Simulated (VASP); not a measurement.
**GaAs: single point with r2SCAN**

GaAs:

```
CELL_PARAMETERS angstrom
-0.01417 2.82627 2.82627
2.82627 -0.01417 2.82627
2.82627 2.82627 -0.01417
ATOMIC_POSITIONS crystal
Ga 0.00033 0.00033 0.00033
As 0.74967 0.74967 0.74967
```

This cell differs from its parent crystal: equal xy, yz and zx engineering shears of -0.5 %.

```yaml
Program: VASP 6.6.1
Task: single point
Functional: r2SCAN
Potentials_or_basis: VASP PAW PBE potentials, release 64 (Ga_d, As)
Cutoff: 550 eV
k_mesh: 8 × 8 × 8
Occupations: gaussian, width 0.01 eV
Spin: no spin polarisation
Dipole_correction: no
Further_INCAR_settings: ALGO = Normal; EDIFF = 1e-06; NBANDS = 16
```

* Pressure: 0.1 GPa
* Band gap on the k mesh: 0.90 eV

Stress tensor (GPa, compression positive):
```
0.10 0.30 0.30
0.30 0.10 0.30
0.30 0.30 0.10
```

Levels at points of the mesh, in eV from the valence-band top:
```tsv
k point	band 5	band 6	band 7	band 8	band 9	band 10	band 11	band 12	band 13	band 14
(0.00, 0.00, 0.00)	-15.17	-13.20	-0.06	-0.06	0.00	0.90	3.97	3.97	4.06	8.19
(0.50, 0.00, 0.00)	-15.17	-11.38	-6.82	-1.21	-1.18	1.33	4.94	4.97	8.26	11.03
(0.50, 0.50, 0.00)	-15.16	-10.60	-7.00	-2.82	-2.76	1.72	1.92	10.75	10.78	11.66
(0.50, 0.50, 0.50)	-15.17	-11.34	-6.80	-1.25	-1.25	1.23	4.91	4.91	8.20	11.09
```

Run time: 3.2 min on 1 thread of Intel Xeon 8481C, on a shared host, peak memory 0.22 GiB.

Caveat: the cell differs from its parent crystal (equal xy, yz and zx engineering shears of -0.5 %); the PAW data sets were made with another functional, which shifts forces and pressure a little. A k mesh can miss the band edges.
